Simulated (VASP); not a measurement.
# Br (I4/mmm) in VASP: further runs

Br is run at these levels: PBEsol; tasks: single point.

Program: VASP 6.6.1. These are calculated values, not measurements. Logs are shortened: lines on timing, memory, paths and dates and some standing lists are left out, and cuts for length are marked.

### Step 1. The cell of the first run

The structure is tetragonal, space group I4/mmm (No. 139). Conventional cell: a = 2.821 Å, b = 2.821 Å, c = 7.179 Å, α = 90.00°, β = 90.00°, γ = 90.00°. Within 3.7 Å of Br (site symmetry 4/mmm) lie 4 Br at 2.82 Å.

### Step 2. Single point, PBEsol

Contents of INCAR:

```
SYSTEM = Br
ALGO     = Normal         ! electronic algorithm
EDIFF    = 1E-6           ! SCF threshold, eV
ENCUT    = 500            ! plane-wave cutoff, eV
GGA      = PS             ! functional
GGA_COMPAT= .FALSE.      
ISIF     = 2              ! what is computed and relaxed
ISMEAR   = -1             ! smearing method
LASPH    = .TRUE.         ! aspherical terms in the spheres
LCHARG   = .TRUE.         ! write CHGCAR
LELF     = .TRUE.         ! ELF
LREAL    = .FALSE.        ! projectors in reciprocal space
LVHAR    = .TRUE.       
LWAVE    = .FALSE.        ! write WAVECAR
NBANDS   = 10             ! bands
NELM     = 120            ! most SCF steps
PREC     = Accurate       ! precision mode
SIGMA    = 0.15           ! smearing width, eV
```

Contents of KPOINTS:

```
k-points
0
G
  10 10 10
  0 0 0
```

Contents of POSCAR:

```
Br
1.0
   -1.4104316353      1.4104316353      3.5894930481
    1.4104316353     -1.4104316353      3.5894930481
    1.4104316353      1.4104316353     -3.5894930481
Br
1
Direct
    0.0000000000      0.0000000000      0.0000000000
```

Potentials or basis: VASP PAW PBE potentials, release 64 (Br).

Started as:

```sh
$ cat potpaw_PBE.64/Br/POTCAR > POTCAR
$ mpirun -np 1 vasp_std > vasp.out
```

OUTCAR:

```text
SYSTEM = Br
   EDIFF = 1E-6
   ENCUT = 500
   GGA = PS
   ISIF = 2
   ISMEAR = -1
   LASPH = .TRUE.
   LREAL = .FALSE.
   NELM = 120
   PREC = Accurate

 ion  position               nearest neighbor table
   1  0.000  0.000  0.000-

  LATTYP: Found a body centered tetragonal cell.
 ALAT       =     2.8208632706
 C/A-ratio  =     2.5449606761

  Lattice vectors:

 A1 = (  -1.4104316353,   1.4104316353,   3.5894930481)
 A2 = (   1.4104316353,  -1.4104316353,   3.5894930481)
 A3 = (   1.4104316353,   1.4104316353,  -3.5894930481)

Analysis of symmetry for initial positions (statically):
=====================================================================
 Subroutine PRICEL returns:
 Original cell was already a primitive cell.

 Routine SETGRP: Setting up the symmetry group for a
 body centered tetragonal supercell.

 Subroutine GETGRP returns: Found 16 space group operations
 (whereof 16 operations were pure point group operations)
 out of a pool of 16 trial point group operations.

The static configuration has the point symmetry D_4h.

Analysis of symmetry for dynamics (positions and initial velocities):
=====================================================================
 Subroutine PRICEL returns:
 Original cell was already a primitive cell.

 Routine SETGRP: Setting up the symmetry group for a
 body centered tetragonal supercell.

 Subroutine GETGRP returns: Found 16 space group operations
 (whereof 16 operations were pure point group operations)
 out of a pool of 16 trial point group operations.

The dynamic configuration has the point symmetry D_4h.

 Subroutine INISYM returns: Found 16 space group operations
 (whereof 16 operations are pure point group operations),
 and found     1 'primitive' translations

----------------------------------------------------------------------------------------

                                     Primitive cell

  volume of cell :      28.5626

  direct lattice vectors                    reciprocal lattice vectors
    -1.410431635  1.410431635  3.589493048     0.000000000  0.354501408  0.139295436
     1.410431635 -1.410431635  3.589493048     0.354501408  0.000000000  0.139295436
     1.410431635  1.410431635 -3.589493048     0.354501408  0.354501408  0.000000000

  length of vectors
     4.106469912  4.106469912  4.106469912     0.380886422  0.380886422  0.501340698

  position of ions in fractional coordinates (direct lattice)
     0.000000000  0.000000000  0.000000000

  ion indices of the primitive-cell ions
   primitive index   ion index
                 1           1

[... 78 lines left out ...]
   ISYM   =      2    0-nonsym 1-usesym 2-fastsym
   POTIM  = 0.5000    time-step for ionic-motion
   TEBEG  =    0.0;   TEEND  =   0.0 temperature during run
   PSTRESS=    0.0 pullay stress
   NELECT =       7.0000    total number of electrons
   NUPDOWN=      -1.0000    fix difference up-down
   EMIN   =  10.00;   EMAX   =-10.00  energy-range for DOS
   EFERMI =   0.00;   METHOD = LEGACY
   ISMEAR =    -1;   SIGMA  =   0.15  broadening in eV -4-tet -1-fermi 0-gaus
   EFERMI_NEDOS =   21; number of points for ismear=-14 and -15
   IALGO  =     38    algorithm
   IMIX   =      4    mixing-type and parameters
     AMIX     =   0.40;   BMIX     =  1.00
     AMIX_MAG =   1.60;   BMIX_MAG =  1.00
  volume/ion in A,a.u.               =      28.56       192.75
  Fermi-wavevector in a.u.,A,eV,Ry     =   1.024492  1.936009 14.280447  1.049583
  Thomas-Fermi vector in A             =   2.158282
   LORBIT       =      0    0 simple, 1 ext, 2 COOP (PROOUT), +10 PAW based schemes
   GGA     = PS    functional components
   LHFCALC =     F    Hartree Fock is set to
   AEXX    =    0.0000 exact exchange contribution
   IVDW    =     0    specifies the selected vdW correction
   LEPSILON=     F    determine dielectric tensor
   LRPA    =     F    only Hartree local field effects (RPA)
 non-spin polarized calculation
  energy-cutoff  :      500.00
  volume of cell :       28.56
 maximum number of plane-waves:       753
 NGX is ok and might be reduce to    30

 number of electron       6.9999999 magnetization

 Free energy of the ion-electron system (eV)
  ---------------------------------------------------
  ext. energy  EPLUGINS =         0.00000000
  ---------------------------------------------------
  free energy    TOTEN  =        -1.72932330 eV

  energy without entropy =       -1.68970207  energy(sigma->0) =       -1.70951269

 E-fermi :   1.5929     XC(G=0):  -8.8982

 val. band max:        1.5660765545   @ k =   0.1000   0.1000   0.0000
 cond. band min:       1.5992468466   @ k =   0.1000   0.1000   0.0000
 fundamental gap:      0.0331702921
 Fermi energy:         1.5929178279

 k-point     1 :       0.0000    0.0000    0.0000
  band No.  band energies     occupation
      1     -14.9277      2.00000
      2      -0.9221      2.00000
      3       2.5413      0.00358
      4       2.5413      0.00358
      5       6.6431      0.00000
      6      11.2625      0.00000
      7      11.7672      0.00000
      8      17.5165      0.00000
      9      17.5165      0.00000
     10      17.8975      0.00000
[... 287 lines left out ...]
 k-point    24 :       0.4000    0.3000    0.0000
  band No.  band energies     occupation
      1     -12.4150      2.00000
      2      -3.1284      2.00000
      3      -1.3154      2.00000
      4      -0.0249      1.99996
      5       9.1997      0.00000
      6       9.7410      0.00000
      7      13.3270      0.00000
      8      16.1019      0.00000
      9      18.3377      0.00000
     10      19.8160      0.00000

 [... further k-points ...]

------------------------ aborting loop because EDIFF is reached ----------------------------------------

  FORCE on cell =-STRESS in cart. coord.  units (eV):
  Direction    XX          YY          ZZ          XY          YZ          ZX
  --------------------------------------------------------------------------------------
  -------------------------------------------------------------------------------------
  Total       -0.0117386     -0.0117386      0.0204949      0.0000000     -0.0000000      0.0000000
  in kB       -0.6584600     -0.6584600      1.1496308      0.0000000     -0.0000000      0.0000000
  external PRESSURE =      -0.0557631 kB  Pullay stress =       0.0000000 kB

 VOLUME and BASIS-vectors are now :
 -----------------------------------------------------------------------------
  energy-cutoff  :      500.00
  volume of cell :       28.56
      direct lattice vectors                 reciprocal lattice vectors
    -1.410431635  1.410431635  3.589493048     0.000000000  0.354501408  0.139295436
     1.410431635 -1.410431635  3.589493048     0.354501408  0.000000000  0.139295436
     1.410431635  1.410431635 -3.589493048     0.354501408  0.354501408  0.000000000

 POSITION                                       TOTAL-FORCE (eV/Angst)
 -----------------------------------------------------------------------------------
      0.00000      0.00000      0.00000         0.000000     -0.000000      0.000000
 -----------------------------------------------------------------------------------
    total drift:                                0.000000     -0.000000      0.000000

  FREE ENERGIE OF THE ION-ELECTRON SYSTEM (eV)
  ---------------------------------------------------
  free  energy   TOTEN  =        -1.7293233015 eV

  energy  without entropy=       -1.6897020707  energy(sigma->0) =       -1.70951269
```

Run time: 43 s. Hardware: 1 thread of Intel Xeon 8481C, shared host; peak memory 0.18 GiB.

Results:

| Item | Value |
| --- | --- |
| Free energy | -1.7293 eV |
| Pressure | 0.0 GPa |
| Band gap on the k mesh | zero (an odd number of electrons rules out a gap without spin polarisation) |

Levels at points of the mesh, in eV from the Fermi level:
```
           k point  band 1  band 2  band 3  band 4  band 5  band 6  band 7
(0.00, 0.00, 0.00)  -16.52   -2.52    0.95    0.95    5.05    9.67   10.17
(0.50, 0.00, 0.00)  -14.76   -6.15   -2.03    1.91    6.01   12.01   12.50
(0.50, 0.50, 0.00)  -13.16   -4.72   -4.44   -0.69    5.09    8.09   12.30
(0.50, 0.50, 0.50)  -16.28   -4.73    0.79    0.79    9.15    9.21   11.46
```

Caveat: the PAW data sets were made with another functional, which shifts forces and pressure a little; an odd number of electrons without spin polarisation forces a metal; a magnetic or distorted state may lie lower.

### Step 3. Single point, PBEsol

This run uses another cell than the first one, of 29.00 Å³/atom.

Contents of INCAR:

```
ALGO = Normal
EDIFF = 1E-6
ENCUT = 500
GGA = PS
GGA_COMPAT = False
ISIF = 2
ISMEAR = -1
LASPH = True
LCHARG = False
LREAL = False
LWAVE = False
NBANDS = 10
NELM = 120
PREC = Accurate
SIGMA = 0.15
```

Contents of KPOINTS:

```
k-points
0
Gamma
  10 10 10
```

Contents of POSCAR:

```
Br
1.0
   -1.4234920000      1.4234920000      3.5775170000
    1.4234920000     -1.4234920000      3.5775170000
    1.4234920000      1.4234920000     -3.5775170000
Br
1
Direct
    0.0000000000      0.0000000000      0.0000000000
```

Potentials or basis: VASP PAW PBE potentials, release 64 (Br).

Started as:

```sh
$ cat potpaw_PBE.64/Br/POTCAR > POTCAR
$ mpirun -np 1 vasp_std > vasp.out
```

Wall time 38 s (1 thread of Intel Xeon (Emerald Rapids), shared host); peak memory 0.17 GiB.

Results (log left out):

```yaml
Free_energy: -1.7266 eV
Pressure: -1.0 GPa
Band_gap_on_the_k_mesh: zero (an odd number of electrons rules out a gap without spin polarisation)
```

Stress tensor (GPa, compression positive):
```
-1.53  0.00  0.00
 0.00 -1.53  0.00
 0.00  0.00  0.15
```

Levels at points of the mesh, in eV from the Fermi level:
```tsv
k point	band 1	band 2	band 3	band 4	band 5	band 6	band 7	band 8
(0.00, 0.00, 0.00)	-16.32	-2.33	0.91	0.91	5.19	9.75	10.15	15.80
(0.50, 0.00, 0.00)	-14.65	-5.92	-1.93	1.82	6.13	11.94	12.56	14.67
(0.50, 0.50, 0.00)	-13.14	-4.55	-4.26	-0.65	5.25	8.14	12.44	13.61
(0.50, 0.50, 0.50)	-16.08	-4.56	0.75	0.75	9.13	9.20	11.54	17.10
```

Caveat: the PAW data sets were made with another functional, which shifts forces and pressure a little; an odd number of electrons without spin polarisation forces a metal; a magnetic or distorted state may lie lower.

### Step 4. Single point, PBEsol

Contents of INCAR:

```
SYSTEM = Br
PREC = Accurate ; ENCUT = 500
EDIFF = 1E-6 ; ISMEAR = -1
SIGMA = 0.15 ; LREAL = .False.
LASPH = .True. ; NELM = 120
ALGO = Normal ; ISIF = 2
LWAVE = .False. ; LCHARG = .False.
GGA = PS ; NBANDS = 10
GGA_COMPAT = .False.
```

Contents of KPOINTS:

```
regular mesh
0
Gamma
  10 10 10
  0 0 0
```

Contents of POSCAR:

```
Br
1.0
   -1.4104136404      1.4104136404      3.5895430921
    1.4104136404     -1.4104136404      3.5895430921
    1.4104136404      1.4104136404     -3.5895430921
Br
1
Direct
    0.0000000000      0.0000000000      0.0000000000
```

Started as:

```sh
$ cat potpaw_PBE.64/Br/POTCAR > POTCAR
$ mpirun -np 1 vasp_std > vasp.out
```

Wall time 27 s (1 thread of Intel Xeon 8481C, shared host); peak memory 0.18 GiB.

It converged, with:

| Quantity | Value |
| --- | --- |
| Free energy | -1.7293 eV |
| Pressure | 0.0 GPa |
| Band gap on the k mesh | zero (an odd number of electrons rules out a gap without spin polarisation) |

Stress tensor (GPa, compression positive):
```
-0.06  0.00  0.00
 0.00 -0.06  0.00
 0.00  0.00  0.11
```

Levels at points of the mesh, in eV from the Fermi level:
```tsv
k point	band 1	band 2	band 3	band 4	band 5	band 6	band 7	band 8
(0.00, 0.00, 0.00)	-16.52	-2.52	0.95	0.95	5.05	9.67	10.17	15.92
(0.50, 0.00, 0.00)	-14.76	-6.15	-2.03	1.91	6.01	12.01	12.50	14.51
(0.50, 0.50, 0.00)	-13.16	-4.72	-4.44	-0.69	5.09	8.09	12.30	13.54
(0.50, 0.50, 0.50)	-16.28	-4.73	0.79	0.79	9.15	9.21	11.45	16.86
```

Caveat: the PAW data sets were made with another functional, which shifts forces and pressure a little; an odd number of electrons without spin polarisation forces a metal; a magnetic or distorted state may lie lower.

### Step 5. Single point, PBEsol

Contents of INCAR:

```
PREC = Accurate
ENCUT = 500
EDIFF = 1E-6
ISMEAR = -1
SIGMA = 0.15
LREAL = F
LASPH = T
NELM = 120
ALGO = Normal
ISIF = 2
LWAVE = F
LCHARG = T
GGA = PS
LELF = T
LVHAR = T
NBANDS = 10
GGA_COMPAT = F
```

Contents of KPOINTS:

```
regular mesh
0
Gamma
  10 10 10
```

Contents of POSCAR:

```
Br
1.0
   -1.4125291171      1.4125291171      3.5806594785
    1.4125291171     -1.4125291171      3.5806594785
    1.4125291171      1.4125291171     -3.5806594785
Br
1
Direct
    0.0000000000      0.0000000000      0.0000000000
```

Started as:

```sh
$ cat potpaw_PBE.64/Br/POTCAR > POTCAR
$ mpirun -np 1 vasp_std > vasp.out
```

Run time: 20 s. Hardware: 1 thread of Intel Xeon 8481C, shared host; peak memory 0.18 GiB.

It converged, with:

```
Free energy            : -1.7292 eV
Pressure               : -0.2 GPa
Band gap on the k mesh : zero (an odd number of electrons rules out a gap without spin polarisation)
```

Stress tensor (GPa, compression positive):
```
-0.31  0.00  0.00
 0.00 -0.31  0.00
 0.00  0.00  0.14
```

Levels at points of the mesh, in eV from the Fermi level:
```csv
k point,band 1,band 2,band 3,band 4,band 5,band 6
"(0.00, 0.00, 0.00)",-16.49,-2.47,0.94,0.94,5.09,9.69
"(0.50, 0.00, 0.00)",-14.74,-6.11,-2.01,1.89,6.03,12.00
"(0.50, 0.50, 0.00)",-13.16,-4.69,-4.40,-0.68,5.12,8.09
"(0.50, 0.50, 0.50)",-16.24,-4.71,0.78,0.78,9.16,9.20
```

Caveat: the PAW data sets were made with another functional, which shifts forces and pressure a little; an odd number of electrons without spin polarisation forces a metal; a magnetic or distorted state may lie lower.

### Step 6. Overview

| cell | gap on the mesh (eV) | pressure (GPa) |
| --- | --- | --- |
| a = 4.106 Å, angles 139.8, 139.8, 58.1°, 1 atom | none | 0.0 |
| a = 4.105 Å, angles 139.4, 139.4, 58.7°, 1 atom | none | -1.0 |
| a = 4.107 Å, angles 139.8, 139.8, 58.1°, 1 atom | none | 0.0 |
| a = 4.100 Å, angles 139.7, 139.7, 58.3°, 1 atom | none | -0.2 |

Alike in all rows: task single point; level PBEsol; potentials or basis VASP PAW PBE potentials, release 64 (Br); no spin polarisation; k mesh 10 × 10 × 10; cutoff (eV) 500; smearing fermi-dirac 0.15 eV.

Caveats: the PAW data sets were made with another functional, which shifts forces and pressure a little; an odd number of electrons without spin polarisation forces a metal; a magnetic or distorted state may lie lower.

Total energies depend on the potentials used, so only differences within one code and one set of settings carry meaning.

The gap in the log of VASP goes by the Fermi energy; the results here count the filled bands.